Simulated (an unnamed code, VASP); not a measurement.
# Two plane-wave programs on LuScN2

```xyz
4
Lattice="3.3292 0.0000 0.0000 0.0000 3.2726 0.0000 0.0000 0.0000 4.6188" Properties=species:S:1:pos:R:3 pbc="T T T"
Sc    0.0000    0.0000    0.0000
N     0.0000    0.0000    2.3094
N     1.6646    1.6363    0.0000
Lu    1.6646    1.6363    2.3094
```

Change from the starting cell: uniaxial_x strain +1.7%.

Alike in both runs: task single point; functional r2SCAN; k mesh 8 × 8 × 6; occupations fermi-dirac, width 0.02 eV; no spin polarisation.

```csv
,VASP,unnamed code
version,VASP 6.6.1,unnamed code
potentials or method,"VASP PAW PBE potentials, release 64 (Sc_sv, N, Lu)","plane waves, PAW"
plane-wave cutoff (eV),520,500
valence electrons in the cell,46,46
```

```tsv
	VASP	unnamed code	unnamed code less VASP
pressure (GPa)	-1.7	-3.2	-1.54
```

VASP's potentials were made for PBE, not for r2SCAN. The functional is the same, so the differences come from potentials, cutoffs and numerics.

Neither program's run includes spin-orbit coupling.

Run times:

- unnamed code: 5.9 s of wall time on 4 threads of an Arm Neoverse V2, started by `dft run input.yaml --threads 4 --pin off --max-ram 3686MiB --backend cpu --events-out ev --progress --plain --runs-dir out`.

Each time is that of a single run on a shared host, so it is rough. A run may also have computed things that aren't shown. The unnamed code was a development build. These times show the scale of the cost.
